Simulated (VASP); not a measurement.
# Hf (P6_3/mmc) in VASP: notebook

Runs on Hf. Level: r2SCAN. Tasks: single point.

Everything below comes from runs of VASP 6.6.1. Logs are shortened: lines on timing, memory, paths and dates and some standing lists are left out, and cuts for length are marked.

### Step 1. The cell of the first run

Symmetry: P6_3/mmc, No. 194, hexagonal system. The conventional cell has a = 3.198 Å, b = 3.198 Å, c = 5.051 Å, α = 90.00°, β = 90.00°, γ = 120.00°. Within 4.1 Å of Hf (site symmetry -6m2) lie 12 Hf at 3.13 to 3.20 Å.

### Step 2. Single point, r2SCAN (22.37 Å³/atom)

The input, POSCAR:

```
Hf
1.0
    3.1978806516      0.0000000000      0.0000000000
   -1.5989403258      2.7694458826      0.0000000000
    0.0000000000      0.0000000000      5.0509477792
Hf
2
Direct
    0.3333333333      0.6666666667      0.2500000000
    0.6666666667      0.3333333333      0.7500000000
```

The input, INCAR.step1:

```
SYSTEM = Hf
PREC     = Accurate       ! precision mode
ENCUT    = 520            ! plane-wave cutoff, eV
ISMEAR   = 0              ! smearing method
SIGMA    = 0.05           ! smearing width, eV
LREAL    = .FALSE.        ! projectors in reciprocal space
LASPH    = .TRUE.         ! aspherical terms in the spheres
NELM     = 80             ! most SCF steps
NBANDS   = 17             ! bands
GGA      = PE             ! functional
ALGO     = Normal         ! electronic algorithm
EDIFF    = 1E-4           ! SCF threshold, eV
LWAVE    = .TRUE.         ! write WAVECAR
LCHARG   = .FALSE.        ! write CHGCAR
```

The input, INCAR.step2:

```
SYSTEM = Hf
PREC     = Accurate       ! precision mode
ENCUT    = 520            ! plane-wave cutoff, eV
EDIFF    = 1E-7           ! SCF threshold, eV
ISMEAR   = 0              ! smearing method
SIGMA    = 0.05           ! smearing width, eV
LREAL    = .FALSE.        ! projectors in reciprocal space
LASPH    = .TRUE.         ! aspherical terms in the spheres
NELM     = 80             ! most SCF steps
ALGO     = Normal         ! electronic algorithm
ISIF     = 2              ! what is computed and relaxed
LWAVE    = .FALSE.        ! write WAVECAR
LCHARG   = .FALSE.        ! write CHGCAR
METAGGA  = R2SCAN         ! meta-GGA
LMIXTAU  = .TRUE.       
NBANDS   = 17             ! bands
ISTART   = 1
```

The input, KPOINTS:

```
regular mesh
0
G
  16 16 10
  0 0 0
```

Potentials or basis: VASP PAW PBE potentials, release 64 (Hf_pv).

Run with:

```
cat potpaw_PBE.64/Hf_pv/POTCAR > POTCAR
cp INCAR.step1 INCAR
mpirun -np 1 vasp_std > vasp.out
cp INCAR.step2 INCAR
mpirun -np 1 vasp_std > vasp.out
```

OUTCAR:

```text
SYSTEM = Hf
   PREC = Accurate
   ENCUT = 520
   EDIFF = 1E-7
   ISMEAR = 0
   LREAL = .FALSE.
   LASPH = .TRUE.
   NELM = 80
   ISIF = 2
   METAGGA = R2SCAN
   ISTART = 1

 ion  position               nearest neighbor table
   1  0.333  0.667  0.250-   2 3.13   2 3.13   2 3.13   2 3.13   2 3.13   2 3.13
   2  0.667  0.333  0.750-   1 3.13   1 3.13   1 3.13   1 3.13   1 3.13   1 3.13

  LATTYP: Found a hexagonal cell.
 ALAT       =     3.1978806516
 C/A-ratio  =     1.5794672564

  Lattice vectors:

 A1 = (   3.1978806516,   0.0000000000,   0.0000000000)
 A2 = (  -1.5989403258,   2.7694458826,   0.0000000000)
 A3 = (   0.0000000000,   0.0000000000,   5.0509477792)

Analysis of symmetry for initial positions (statically):
=====================================================================
 Subroutine PRICEL returns:
 Original cell was already a primitive cell.

 Routine SETGRP: Setting up the symmetry group for a
 hexagonal supercell.

 Subroutine GETGRP returns: Found 24 space group operations
 (whereof 12 operations were pure point group operations)
 out of a pool of 24 trial point group operations.

The static configuration has the point symmetry D_3d.
 The point group associated with its full space group is D_6h.

Analysis of symmetry for dynamics (positions and initial velocities):
=====================================================================
 Subroutine PRICEL returns:
 Original cell was already a primitive cell.

 Routine SETGRP: Setting up the symmetry group for a
 hexagonal supercell.

 Subroutine GETGRP returns: Found 24 space group operations
 (whereof 12 operations were pure point group operations)
 out of a pool of 24 trial point group operations.

The dynamic configuration has the point symmetry D_3d.
 The point group associated with its full space group is D_6h.

 Subroutine INISYM returns: Found 24 space group operations
 (whereof 12 operations are pure point group operations),
 and found     1 'primitive' translations

----------------------------------------------------------------------------------------

                                     Primitive cell

  volume of cell :      44.7330

  direct lattice vectors                    reciprocal lattice vectors
     3.197880652  0.000000000  0.000000000     0.312707105  0.180541531  0.000000000
    -1.598940326  2.769445883  0.000000000     0.000000000  0.361083062  0.000000000
     0.000000000  0.000000000  5.050947779     0.000000000  0.000000000  0.197982645

  length of vectors
     3.197880652  3.197880652  5.050947779     0.361083062  0.361083062  0.197982645

  position of ions in fractional coordinates (direct lattice)
     0.333333333  0.666666667  0.250000000
     0.666666667  0.333333333  0.750000000

  ion indices of the primitive-cell ions
   primitive index   ion index
                 1           1
                 2           2

----------------------------------------------------------------------------------------

 KPOINTS: regular mesh

Automatic generation of k-mesh.
 Grid dimensions read from file:
 generate k-points for:   16   16   10

 Generating k-lattice:

  Cartesian coordinates                     Fractional coordinates (reciprocal lattice)
     0.019544194  0.011283846  0.000000000     0.062500000  0.000000000  0.000000000
     0.000000000  0.022567691  0.000000000     0.000000000  0.062500000  0.000000000
     0.000000000  0.000000000  0.019798264     0.000000000  0.000000000  0.100000000

  Length of vectors
     0.022567691  0.022567691  0.019798264

  Shift w.r.t. Gamma in fractional coordinates (k-lattice)
     0.000000000  0.000000000  0.000000000

 Subroutine IBZKPT returns following result:
 ===========================================

 Found    180 irreducible k-points:

 Following reciprocal coordinates:
            Coordinates               Weight
  0.000000  0.000000  0.000000      1.000000
  0.062500 -0.000000  0.000000      6.000000
  0.125000 -0.000000  0.000000      6.000000
  0.187500 -0.000000  0.000000      6.000000
  0.250000 -0.000000  0.000000      6.000000
  0.312500 -0.000000  0.000000      6.000000
[... 16 lines left out ...]
  0.187500  0.187500  0.000000      6.000000
  0.250000  0.187500  0.000000     12.000000
 [... further k-points ...]
   k-points           NKPTS =    180   k-points in BZ     NKDIM =    180   number of bands    NBANDS=     17
   number of dos      NEDOS =    301   number of ions     NIONS =      2
   total plane-waves  NPLWV =  23040
   dimension x,y,z NGX =    24 NGY =   24 NGZ =   40
   dimension x,y,z NGXF=    48 NGYF=   48 NGZF=   80
   ions per type =               2
   NGX,Y,Z   is equivalent  to a cutoff of  12.48, 12.48, 13.17 a.u.
   NGXF,Y,Z  is equivalent  to a cutoff of  24.95, 24.95, 26.33 a.u.
 SYSTEM =  Hf
   PREC   = accura    normal or accurate (medium, high low for compatibility)
   ISTART =      1    job   : 0-new  1-cont  2-samecut
   ICHARG =      0    charge: 1-file 2-atom 10-const
   ISPIN  =      1    spin polarized calculation?
   LNONCOLLINEAR =      F non collinear calculations
   LSORBIT =      F    spin-orbit coupling
   LASPH  =      T    aspherical Exc in radial PAW
   ENCUT  =  520.0 eV  38.22 Ry    6.18 a.u.   5.95  5.95  9.39*2*pi/ulx,y,z
   NELM   =     80;   NELMIN=  2; NELMDL=  0     # of ELM steps
   EDIFF  = 0.1E-06   stopping-criterion for ELM
   LREAL  =      F    real-space projection
   EDIFFG = 0.1E-05   stopping-criterion for IOM
   NSW    =      0    number of steps for IOM
   IBRION =     -1    ionic relax: 0-MD 1-quasi-New 2-CG
   NFREE  =      0    steps in history (QN), initial steepest desc. (CG)
   ISIF   =      2    stress and relaxation
   ISYM   =      2    0-nonsym 1-usesym 2-fastsym
   POTIM  = 0.5000    time-step for ionic-motion
   TEBEG  =    0.0;   TEEND  =   0.0 temperature during run
   PSTRESS=    0.0 pullay stress
   NELECT =      20.0000    total number of electrons
   NUPDOWN=      -1.0000    fix difference up-down
   EMIN   =  10.00;   EMAX   =-10.00  energy-range for DOS
   EFERMI =   0.00;   METHOD = LEGACY
   ISMEAR =     0;   SIGMA  =   0.05  broadening in eV -4-tet -1-fermi 0-gaus
   EFERMI_NEDOS =   21; number of points for ismear=-14 and -15
   IALGO  =     38    algorithm
   IMIX   =      4    mixing-type and parameters
     AMIX     =   0.40;   BMIX     =  1.00
     AMIX_MAG =   1.60;   BMIX_MAG =  1.00
  volume/ion in A,a.u.               =      22.37       150.94
  Fermi-wavevector in a.u.,A,eV,Ry     =   1.251821  2.365598 21.321081  1.567055
  Thomas-Fermi vector in A             =   2.385750
   LORBIT       =      0    0 simple, 1 ext, 2 COOP (PROOUT), +10 PAW based schemes
   METAGGA = R2SCAN    functional components
   LHFCALC =     F    Hartree Fock is set to
   AEXX    =    0.0000 exact exchange contribution
   IVDW    =     0    specifies the selected vdW correction
   LEPSILON=     F    determine dielectric tensor
   LRPA    =     F    only Hartree local field effects (RPA)
 non-spin polarized calculation
 Gauss-broadening in eV      SIGMA  =   0.05
  energy-cutoff  :      520.00
  volume of cell :       44.73
 maximum number of plane-waves:      1224
 NGX is ok and might be reduce to    24

 number of electron      20.0000004 magnetization

 Free energy of the ion-electron system (eV)
  ---------------------------------------------------
  ext. energy  EPLUGINS =         0.00000000
  ---------------------------------------------------
  free energy    TOTEN  =       -90.30483051 eV

  energy without entropy =      -90.30376307  energy(sigma->0) =      -90.30429679

 E-fermi :   4.8511     XC(G=0): -12.1547

 val. band max:        4.8431256838   @ k =   0.0625   0.0625   0.0000
 cond. band min:       4.8532248107   @ k =   0.3750   0.2500   0.3000
 fundamental gap:      0.0100991269
 Fermi energy:         4.8510682904

 k-point     1 :       0.0000    0.0000    0.0000
  band No.  band energies     occupation
      1     -27.4181      2.00000
      2     -26.6504      2.00000
      3     -26.6504      2.00000
      4     -26.5208      2.00000
      5     -26.5204      2.00000
      6     -26.5204      2.00000
[... 9 lines left out ...]
     16       7.7479      0.00000
     17      10.4902      0.00000

 k-point     2 :       0.0625   -0.0000    0.0000
  band No.  band energies     occupation
      1     -27.4075      2.00000
      2     -26.6727      2.00000
      3     -26.6579      2.00000
      4     -26.5440      2.00000
      5     -26.5255      2.00000
      6     -26.5232      2.00000
[... 9 lines left out ...]
     16       7.6250      0.00000
     17      10.5893      0.00000

 k-point     3 :       0.1250   -0.0000    0.0000
  band No.  band energies     occupation
      1     -27.3766      2.00000
      2     -26.7365      2.00000
      3     -26.6790      2.00000
      4     -26.6103      2.00000
      5     -26.5399      2.00000
      6     -26.5318      2.00000
[... 9 lines left out ...]
     16       7.4686      0.00000
     17      10.8238      0.00000

 k-point     4 :       0.1875   -0.0000    0.0000
  band No.  band energies     occupation
      1     -27.3278      2.00000
      2     -26.8320      2.00000
      3     -26.7094      2.00000
      4     -26.7066      2.00000
      5     -26.5639      2.00000
      6     -26.5456      2.00000
[... 9 lines left out ...]
     16       7.9876      0.00000
     17      11.0878      0.00000
[... 343 lines left out ...]
      1     -27.2130      2.00000
      2     -27.0618      2.00000
      3     -27.0128      2.00000
      4     -26.8769      2.00000
      5     -26.7667      2.00000
      6     -26.6676      2.00000
[... 9 lines left out ...]
     16      11.3737      0.00000
     17      12.1620      0.00000

 k-point    23 :       0.1875    0.1875    0.0000
  band No.  band energies     occupation
      1     -27.1761      2.00000
      2     -26.9969      2.00000
      3     -26.9909      2.00000
      4     -26.7710      2.00000
      5     -26.6499      2.00000
      6     -26.6449      2.00000
[... 9 lines left out ...]
     16      10.1334      0.00000
     17      11.1733      0.00000

 k-point    24 :       0.2500    0.1875    0.0000
  band No.  band energies     occupation
      1     -27.1072      2.00000
      2     -27.0823      2.00000
      3     -27.0237      2.00000
      4     -26.8248      2.00000
      5     -26.6956      2.00000
      6     -26.6840      2.00000
[... 9 lines left out ...]
     16      11.0341      0.00000
     17      11.1734      0.00000

 [... further k-points ...]
[... 5 lines left out ...]
  --------------------------------------------------------------------------------------
  -------------------------------------------------------------------------------------
  Total       -0.1509953     -0.1509953     -0.1890317      0.0000000      0.0000000      0.0000000
  in kB       -5.4081157     -5.4081157     -6.7704437      0.0000000      0.0000000      0.0000000
  external PRESSURE =      -5.8622250 kB  Pullay stress =       0.0000000 kB

 VOLUME and BASIS-vectors are now :
 -----------------------------------------------------------------------------
  energy-cutoff  :      520.00
  volume of cell :       44.73
      direct lattice vectors                 reciprocal lattice vectors
     3.197880652  0.000000000  0.000000000     0.312707105  0.180541531  0.000000000
    -1.598940326  2.769445883  0.000000000     0.000000000  0.361083062  0.000000000
     0.000000000  0.000000000  5.050947779     0.000000000  0.000000000  0.197982645

 POSITION                                       TOTAL-FORCE (eV/Angst)
 -----------------------------------------------------------------------------------
     -0.00000      1.84630      1.26274         0.000000     -0.000000      0.000000
      1.59894      0.92315      3.78821        -0.000000      0.000000      0.000000
 -----------------------------------------------------------------------------------
    total drift:                               -0.000000      0.000000     -0.000000

  FREE ENERGIE OF THE ION-ELECTRON SYSTEM (eV)
  ---------------------------------------------------
  free  energy   TOTEN  =       -90.3048305148 eV

  energy  without entropy=      -90.3037630688  energy(sigma->0) =      -90.30429679
```

It took 5.8 min on 1 thread of Intel Xeon Platinum 8488C (Sapphire Rapids), shared host; peak memory 0.25 GiB.

What came out:

```
Free energy            : -90.3048 eV
Pressure               : -0.6 GPa
Band gap on the k mesh : zero (bands 10 and 11 overlap by 1.82 eV)
```

Caveat: the PAW data sets were made with another functional, which shifts forces and pressure a little; spin-orbit coupling is left out, which moves the levels of the heavy elements.

### Step 3. Single point, r2SCAN (18.79 Å³/atom)

This run uses another cell than the first one, of 18.79 Å³/atom.

The input, POSCAR:

```
Hf
1.0
    3.0124815066      0.0000000000      0.0000000000
   -1.5062407533      2.6088855132      0.0000000000
    0.0000000000      0.0000000000      4.7811006703
Hf
2
Direct
    0.3333333333      0.6666666667      0.2500000000
    0.6666666667      0.3333333333      0.7500000000
```

The input, INCAR.step1:

```
PREC = Accurate
ENCUT = 520
ISMEAR = 0
SIGMA = 0.05
LREAL = F
LASPH = T
NELM = 80
NBANDS = 17
GGA = PE
ALGO = Normal
EDIFF = 1E-4
LWAVE = T
LCHARG = F
```

The input, INCAR.step2:

```
PREC = Accurate
ENCUT = 520
EDIFF = 1E-7
ISMEAR = 0
SIGMA = 0.05
LREAL = F
LASPH = T
NELM = 80
ALGO = Normal
ISIF = 2
LWAVE = F
LCHARG = F
METAGGA = R2SCAN
LMIXTAU = T
NBANDS = 17
ISTART = 1
```

The input, KPOINTS:

```
Automatic mesh
0
Gamma
  18 18 10
```

Potentials or basis: VASP PAW PBE potentials, release 64 (Hf_pv).

Run with:

```
cat potpaw_PBE.64/Hf_pv/POTCAR > POTCAR
cp INCAR.step1 INCAR
mpirun -np 1 vasp_std > vasp.out
cp INCAR.step2 INCAR
mpirun -np 1 vasp_std > vasp.out
```

Run time: 4.8 min. Hardware: 1 thread of Intel Xeon Platinum 8488C (Sapphire Rapids), shared host; peak memory 0.25 GiB.

Results (log left out):

```yaml
Free_energy: -89.8256 eV
Pressure: 25.1 GPa
Band_gap_on_the_k_mesh: zero (bands 10 and 11 overlap by 1.75 eV)
```

Stress tensor (GPa, compression positive):
```
25.17  0.00  0.00
 0.00 25.17  0.00
 0.00  0.00 24.88
```

Levels at points of the mesh, in eV from the Fermi level:
```tsv
k point	band 7	band 8	band 9	band 10	band 11	band 12	band 13	band 14
(0.00, 0.00, 0.00)	-8.30	-4.46	1.18	1.34	1.34	1.68	2.43	2.43
(0.50, 0.00, 0.00)	-3.78	-3.61	-2.98	-0.58	0.92	1.17	2.17	7.47
(0.00, 0.00, 0.50)	-5.91	-5.91	0.07	0.07	1.23	1.23	1.23	1.23
(0.50, 0.00, 0.50)	-4.16	-4.16	-1.39	-1.39	1.82	1.82	3.30	3.30
```

Caveat: the cell stands under pressure; the PAW data sets were made with another functional, which shifts forces and pressure a little; spin-orbit coupling is left out, which moves the levels of the heavy elements.

### Step 4. Single point, r2SCAN (23.26 Å³/atom)

This run uses another cell than the first one, of 23.26 Å³/atom.

The input, POSCAR:

```
Hf
1.0
    3.2399628545      0.0000000000      0.0000000000
   -1.6199814272      2.8058901393      0.0000000000
    0.0000000000      0.0000000000      5.1174152407
Hf
2
Direct
    0.3333333333      0.6666666667      0.2500000000
    0.6666666667      0.3333333333      0.7500000000
```

The input, INCAR.step1:

```
SYSTEM = Hf
ALGO = Normal ; EDIFF = 1E-4
ENCUT = 520 ; GGA = PE
ISMEAR = 0 ; LASPH = .TRUE.
LCHARG = .FALSE. ; LREAL = .FALSE.
LWAVE = .TRUE. ; NBANDS = 17
NELM = 100 ; PREC = Accurate
SIGMA = 0.05
```

The input, INCAR.step2:

```
SYSTEM = Hf
ALGO = Normal ; EDIFF = 1E-7
ENCUT = 520 ; ISIF = 2
ISMEAR = 0 ; ISTART = 1
LASPH = .TRUE. ; LCHARG = .FALSE.
LMIXTAU = .TRUE. ; LREAL = .FALSE.
LWAVE = .FALSE. ; METAGGA = R2SCAN
NBANDS = 17 ; NELM = 100
PREC = Accurate ; SIGMA = 0.05
```

The input, KPOINTS:

```
k-points
0
G
  16 16 10
  0 0 0
```

Run with:

```
cat potpaw_PBE.64/Hf_pv/POTCAR > POTCAR
cp INCAR.step1 INCAR
mpirun -np 1 vasp_std > vasp.out
cp INCAR.step2 INCAR
mpirun -np 1 vasp_std > vasp.out
```

Wall time 4.8 min (1 thread of Intel Xeon Platinum 8488C (Sapphire Rapids), shared host); peak memory 0.25 GiB.

The run converged. Its results:

* Free energy: -90.2747 eV
* Pressure: -4.7 GPa
* Band gap on the k mesh: zero (bands 10 and 11 overlap by 1.82 eV)

Stress tensor (GPa, compression positive):
```
-4.63  0.00  0.00
 0.00 -4.63  0.00
 0.00  0.00 -4.87
```

Levels at points of the mesh, in eV from the Fermi level:
| k point | band 6 | band 7 | band 8 | band 9 | band 10 | band 11 | band 12 | band 13 | band 14 | band 15 |
| --- | --- | --- | --- | --- | --- | --- | --- | --- | --- | --- |
| (0.00, 0.00, 0.00) | -31.52 | -7.64 | -3.74 | 0.27 | 1.30 | 1.30 | 1.60 | 2.13 | 2.13 | 2.81 |
| (0.50, 0.00, 0.00) | -31.60 | -3.45 | -2.72 | -2.21 | -1.09 | 0.86 | 0.95 | 1.73 | 5.92 | 6.40 |
| (0.00, 0.00, 0.50) | -31.58 | -5.64 | -5.64 | 0.16 | 0.16 | 1.20 | 1.20 | 1.20 | 1.20 | 4.92 |
| (0.50, 0.00, 0.50) | -31.70 | -3.42 | -3.42 | -0.98 | -0.98 | 0.94 | 0.94 | 2.77 | 2.77 | 6.11 |

Caveat: the cell stands under tension; the PAW data sets were made with another functional, which shifts forces and pressure a little; spin-orbit coupling is left out, which moves the levels of the heavy elements.

### Step 5. Summary

| cell | k mesh | gap on the mesh (eV) | pressure (GPa) |
| --- | --- | --- | --- |
| a = 3.198, b = 3.198, c = 5.051 Å, angles 90.0, 90.0, 120.0°, 2 atoms | 16 × 16 × 10 | none | -0.6 |
| a = 3.012, b = 3.012, c = 4.781 Å, angles 90.0, 90.0, 120.0°, 2 atoms | 18 × 18 × 10 | none | 25.1 |
| a = 3.240, b = 3.240, c = 5.117 Å, angles 90.0, 90.0, 120.0°, 2 atoms | 16 × 16 × 10 | none | -4.7 |

Alike in all rows: task single point; level r2SCAN; potentials or basis VASP PAW PBE potentials, release 64 (Hf_pv); no spin polarisation; cutoff (eV) 520; smearing gaussian 0.05 eV.

Caveats: the PAW data sets were made with another functional, which shifts forces and pressure a little; spin-orbit coupling is left out, which moves the levels of the heavy elements; the cell stands under pressure (at least some runs); the cell stands under tension (at least some runs).

Absolute energies hang on the potentials; compare differences alone.

The gap in the log of VASP goes by the Fermi energy; the results here count the filled bands.